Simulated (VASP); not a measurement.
Here is a VASP 6.6.1 calculation.

File INCAR:

```
SYSTEM = SrTe
PREC = Accurate
ENCUT = 520
EDIFF = 1E-6
ISMEAR = -1
SIGMA = 0.02
LREAL = .FALSE.
LASPH = .TRUE.
NELM = 100
ALGO = Normal
ISIF = 2
LWAVE = .FALSE.
LCHARG = .TRUE.
GGA = PE
LELF = .TRUE.
LVHAR = .TRUE.
NBANDS = 24
```

KPOINTS

```
Automatic mesh
0
G
  6 6 4
  0 0 0
```

The input POSCAR:

```
SrTe
1.0
    5.6769462003      0.0979273220      0.0000000000
   -2.7536655516      4.8674159644      0.0000000000
    0.0000000000      0.0000000000      6.6421013135
Sr Te
2 2
Direct
    0.3296952216      0.6668389111      0.2500000000
    0.6703047784      0.3331610889      0.7500000000
    0.6724036682      0.3330748523      0.2500000000
    0.3275963318      0.6669251477      0.7500000000
```

Potentials or basis: VASP PAW PBE potentials, release 64 (Sr_sv, Te).

The run is started by

```bash
$ cat potpaw_PBE.64/Sr_sv/POTCAR potpaw_PBE.64/Te/POTCAR > POTCAR
$ mpirun -np 1 vasp_std > vasp.out
```

**Question.** Estimate the pressure.

**Answer.** 0.2 GPa.

**Question.** What does it give for the band gap on the k mesh?

**Answer.** 2.13 eV (least direct gap 2.27 eV).

Forces on the atoms (eV/Å):
```
Sr   0.003  0.000  0.000
Sr  -0.003  0.000  0.000
Te  -0.001  0.000  0.000
Te   0.001  0.000  0.000
```

Caveat: the cell differs from its parent crystal (shear xy strain +3.5%); spin-orbit coupling is left out, which moves the levels of the heavy elements. A k mesh can miss the band edges.

Time and hardware: the PBE single point behind this (4 atoms in its input) took 2.7 min of wall time on one MPI rank of Intel Xeon Platinum 8488C (Sapphire Rapids). The host was shared, so the time is rough.
